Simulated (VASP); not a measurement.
# PrHRh3 (R3m) in VASP: further runs

Runs on PrHRh3. Level: PBE. Tasks: single point.

Everything below comes from runs of VASP 6.6.1. Logs are shortened: lines on timing, memory, paths and dates and some standing lists are left out, and cuts for length are marked.

## 1. The cell of the first run

The structure is trigonal, space group R3m (No. 160). Conventional cell: a = 5.848 Å, b = 5.848 Å, c = 7.170 Å, α = 90.00°, β = 90.00°, γ = 120.00°. Within 4.2 Å of Pr (site symmetry 3m) lie 12 Rh at 2.92 to 2.93 Å and 8 H at 3.24 to 3.93 Å and 6 Pr at 4.14 Å. Within 2.5 Å of H (site symmetry 3m) lie 6 Rh at 1.91 to 2.27 Å. Within 2.5 Å of Rh (site symmetry m) lie 2 H at 1.91 to 2.27 Å.

## 2. Single point, PBE (14.16 Å³/atom)

The input, INCAR:

```
SYSTEM = PrHRh3
PREC     = Accurate       ! precision mode
ENCUT    = 500            ! plane-wave cutoff, eV
EDIFF    = 1E-6           ! SCF threshold, eV
ISMEAR   = 0              ! smearing method
SIGMA    = 0.1            ! smearing width, eV
LREAL    = .FALSE.        ! projectors in reciprocal space
LASPH    = .TRUE.         ! aspherical terms in the spheres
NELM     = 200            ! most SCF steps
ALGO     = Normal         ! electronic algorithm
ISIF     = 2              ! what is computed and relaxed
LWAVE    = .FALSE.        ! write WAVECAR
LCHARG   = .FALSE.        ! write CHGCAR
GGA      = PE             ! functional
NBANDS   = 36             ! bands
GGA_COMPAT= .FALSE.      
LMAXMIX  = 6              ! l up to which the mixer works
```

The input, KPOINTS:

```
Automatic mesh
0
G
  6 6 6
  0 0 0
```

The input, POSCAR:

```
PrHRh3
1.0
    2.9239938612      1.6881686429      2.3898556900
   -2.9239938612      1.6881686429      2.3898556900
    0.0000000000     -3.3763372857      2.3898556900
Pr H Rh
1 1 3
Direct
    1.0007504772      1.0007504772      1.0007504772
    0.5487167263      0.5487167263      0.5487167263
    0.4996593545      0.0048799074      0.4996593545
    0.4996593545      0.4996593545      0.0048799074
    0.0048799074      0.4996593545      0.4996593545
```

Potentials or basis: VASP PAW PBE potentials, release 64 (Pr_3, H, Rh_pv), 4f in core.

On the command line:

```
> cat potpaw_PBE.64/Pr_3/POTCAR potpaw_PBE.64/H/POTCAR potpaw_PBE.64/Rh_pv/POTCAR > POTCAR
> mpirun -np 1 vasp_std > vasp.out
```

OUTCAR:

```text
SYSTEM = PrHRh3
   PREC = Accurate
   ENCUT = 500
   EDIFF = 1E-6
   ISMEAR = 0
   LREAL = .FALSE.
   LASPH = .TRUE.
   NELM = 200
   ISIF = 2
   GGA = PE

 ion  position               nearest neighbor table
   1  0.001  0.001  0.001-   3 2.92   5 2.92   4 2.92   5 2.92   3 2.92   3 2.92   5 2.92   4 2.92
                             4 2.92   5 2.93   3 2.93   4 2.93
   2  0.549  0.549  0.549-   4 1.91   3 1.91   5 1.91
   3  0.500  0.005  0.500-   2 1.91   4 2.89   5 2.89   1 2.92   1 2.92   1 2.92   4 2.93   4 2.93
                             5 2.93   5 2.93   1 2.93   4 2.95   5 2.95
   4  0.500  0.500  0.005-   2 1.91   3 2.89   5 2.89   1 2.92   1 2.92   1 2.92   3 2.93   5 2.93
                             5 2.93   3 2.93   1 2.93   5 2.95   3 2.95
   5  0.005  0.500  0.500-   2 1.91   4 2.89   3 2.89   1 2.92   1 2.92   1 2.92   4 2.93   4 2.93
                             3 2.93   3 2.93   1 2.93   4 2.95   3 2.95

  LATTYP: Found a trigonal (rhomboedric) cell.
 ALAT       =     4.1365521496
 COS(alpha) =     0.0006769588

  Lattice vectors:

 A1 = (   2.9239938612,   1.6881686429,   2.3898556900)
 A2 = (  -2.9239938612,   1.6881686429,   2.3898556900)
 A3 = (   0.0000000000,  -3.3763372857,   2.3898556900)

Analysis of symmetry for initial positions (statically):
=====================================================================
 Subroutine PRICEL returns:
 Original cell was already a primitive cell.

 Routine SETGRP: Setting up the symmetry group for a
 trigonal (rhombohedral) supercell.

 Subroutine GETGRP returns: Found  6 space group operations
 (whereof  6 operations were pure point group operations)
 out of a pool of 12 trial point group operations.

The static configuration has the point symmetry C_3v.

Analysis of symmetry for dynamics (positions and initial velocities):
=====================================================================
 Subroutine PRICEL returns:
 Original cell was already a primitive cell.

 Routine SETGRP: Setting up the symmetry group for a
 trigonal (rhombohedral) supercell.

 Subroutine GETGRP returns: Found  6 space group operations
 (whereof  6 operations were pure point group operations)
 out of a pool of 12 trial point group operations.

The dynamic configuration has the point symmetry C_3v.

 Subroutine INISYM returns: Found  6 space group operations
 (whereof  6 operations are pure point group operations),
 and found     1 'primitive' translations

[... 93 lines left out ...]
   ICHARG =      2    charge: 1-file 2-atom 10-const
   ISPIN  =      1    spin polarized calculation?
   LNONCOLLINEAR =      F non collinear calculations
   LSORBIT =      F    spin-orbit coupling
   LASPH  =      T    aspherical Exc in radial PAW
   ENCUT  =  500.0 eV  36.75 Ry    6.06 a.u.   7.54  7.54  7.54*2*pi/ulx,y,z
   NELM   =    200;   NELMIN=  2; NELMDL= -5     # of ELM steps
   EDIFF  = 0.1E-05   stopping-criterion for ELM
   LREAL  =      F    real-space projection
   EDIFFG = 0.1E-04   stopping-criterion for IOM
   NSW    =      0    number of steps for IOM
   IBRION =     -1    ionic relax: 0-MD 1-quasi-New 2-CG
   NFREE  =      0    steps in history (QN), initial steepest desc. (CG)
   ISIF   =      2    stress and relaxation
   ISYM   =      2    0-nonsym 1-usesym 2-fastsym
   POTIM  = 0.5000    time-step for ionic-motion
   TEBEG  =    0.0;   TEEND  =   0.0 temperature during run
   PSTRESS=    0.0 pullay stress
   NELECT =      57.0000    total number of electrons
   NUPDOWN=      -1.0000    fix difference up-down
   EMIN   =  10.00;   EMAX   =-10.00  energy-range for DOS
   EFERMI =   0.00;   METHOD = LEGACY
   ISMEAR =     0;   SIGMA  =   0.10  broadening in eV -4-tet -1-fermi 0-gaus
   EFERMI_NEDOS =   21; number of points for ismear=-14 and -15
   IALGO  =     38    algorithm
   IMIX   =      4    mixing-type and parameters
     AMIX     =   0.40;   BMIX     =  1.00
     AMIX_MAG =   1.60;   BMIX_MAG =  1.00
  volume/ion in A,a.u.               =      14.16        95.53
  Fermi-wavevector in a.u.,A,eV,Ry     =   1.523099  2.878239 31.563198  2.319830
  Thomas-Fermi vector in A             =   2.631588
   LORBIT       =      0    0 simple, 1 ext, 2 COOP (PROOUT), +10 PAW based schemes
   GGA     = PE    functional components
   LHFCALC =     F    Hartree Fock is set to
   AEXX    =    0.0000 exact exchange contribution
   IVDW    =     0    specifies the selected vdW correction
   LEPSILON=     F    determine dielectric tensor
   LRPA    =     F    only Hartree local field effects (RPA)
 non-spin polarized calculation
 Gauss-broadening in eV      SIGMA  =   0.10
  energy-cutoff  :      500.00
  volume of cell :       70.78
 maximum number of plane-waves:      1856
   NGX = 15   NGY = 15   NGZ = 15

 number of electron      57.0000006 magnetization

 Free energy of the ion-electron system (eV)
  ---------------------------------------------------
  ext. energy  EPLUGINS =         0.00000000
  ---------------------------------------------------
  free energy    TOTEN  =       -31.46377180 eV

  energy without entropy =      -31.43149603  energy(sigma->0) =      -31.44763391

 E-fermi :   8.4278     XC(G=0): -12.7305

 val. band max:        8.4256423089   @ k =  -0.3333   0.5000   0.1667
 cond. band min:       8.4571818570   @ k =   0.1667   0.0000   0.0000
 fundamental gap:      0.0315395481
 Fermi energy:         8.4278045965

 k-point     1 :       0.0000    0.0000    0.0000
  band No.  band energies     occupation
      1     -37.5422      2.00000
      2     -37.5266      2.00000
      3     -37.5266      2.00000
      4     -37.3318      2.00000
      5     -37.3318      2.00000
      6     -37.3291      2.00000
[... 925 lines left out ...]
     35      12.7148      0.00000
     36      14.1643      0.00000

 [... further k-points ...]
[... 5 lines left out ...]
  --------------------------------------------------------------------------------------
  -------------------------------------------------------------------------------------
  Total        1.8318449      1.8318449      1.8330307     -0.0000000      0.0000000     -0.0000000
  in kB       41.4652299     41.4652299     41.4920706     -0.0000000      0.0000000     -0.0000000
  external PRESSURE =      41.4741768 kB  Pullay stress =       0.0000000 kB

 VOLUME and BASIS-vectors are now :
 -----------------------------------------------------------------------------
  energy-cutoff  :      500.00
  volume of cell :       70.78
      direct lattice vectors                 reciprocal lattice vectors
     2.923993861  1.688168643  2.389855690     0.170998991  0.098726313  0.139478436
    -2.923993861  1.688168643  2.389855690    -0.170998991  0.098726313  0.139478436
     0.000000000 -3.376337286  2.389855690     0.000000000 -0.197452627  0.139478436

 POSITION                                       TOTAL-FORCE (eV/Angst)
 -----------------------------------------------------------------------------------
      0.00000      0.00000      0.00538         0.000000      0.000000      0.011221
      0.00000      0.00000      3.93406         0.000000     -0.000000     -0.005723
      1.44673     -0.83527      2.39989         0.000725     -0.000419     -0.001832
      0.00000      1.67054      2.39989         0.000000      0.000838     -0.001832
     -1.44673     -0.83527      2.39989        -0.000725     -0.000419     -0.001832
 -----------------------------------------------------------------------------------
    total drift:                                0.000000     -0.000005      0.000178

  FREE ENERGIE OF THE ION-ELECTRON SYSTEM (eV)
  ---------------------------------------------------
  free  energy   TOTEN  =       -31.4637718013 eV

  energy  without entropy=      -31.4314960270  energy(sigma->0) =      -31.44763391
```

stdout:

```text
POSCAR found type information on POSCAR PrH Rh
 POSCAR found :  3 types and       5 ions
 scaLAPACK will be used
 LDA part: xc-table for (Slater+PW92), standard interpolation
 POSCAR, INCAR and KPOINTS ok, starting setup
 FFT: planning ... GRIDC
 FFT: planning ... GRID_SOFT
 FFT: planning ... GRID
 WAVECAR not read
 entering main loop
```

It took 53 s on 1 thread of Intel Xeon Platinum 8488C (Sapphire Rapids), shared host; peak memory 0.21 GiB.

What came out:

* Free energy: -31.4638 eV
* Pressure: 4.1 GPa
* Largest force: 0.011 eV/Å
* Band gap on the k mesh: zero (an odd number of electrons rules out a gap without spin polarisation)

Forces on the atoms (eV/Å):
```
Pr   0.000  0.000  0.011
H    0.000  0.000 -0.006
Rh   0.001  0.000 -0.002
Rh   0.000  0.001 -0.002
Rh  -0.001  0.000 -0.002
```

Levels at points of the mesh, in eV from the Fermi level:
| k point | band 26 | band 27 | band 28 | band 29 | band 30 | band 31 |
| --- | --- | --- | --- | --- | --- | --- |
| (0.00, 0.00, 0.00) | 0.38 | 0.66 | 0.66 | 0.67 | 3.03 | 3.72 |
| (0.50, 0.00, 0.00) | -0.93 | -0.93 | -0.81 | -0.31 | 0.67 | 2.37 |
| (0.50, 0.50, 0.00) | -1.35 | -1.33 | -0.87 | -0.78 | -0.56 | 2.70 |
| (0.50, 0.50, 0.50) | -1.35 | 0.38 | 0.38 | 0.39 | 3.08 | 3.09 |

Caveat: the cell stands under pressure; spin-orbit coupling is left out, which moves the levels of the heavy elements; the 4f electrons are frozen in the core, so they carry no moment and show no levels. Spin polarisation is off, so any magnetic state and its effect on volume and gap are missing.

[end of part 1 of 2]

The gap in the log of VASP goes by the Fermi energy; the results here count the filled bands.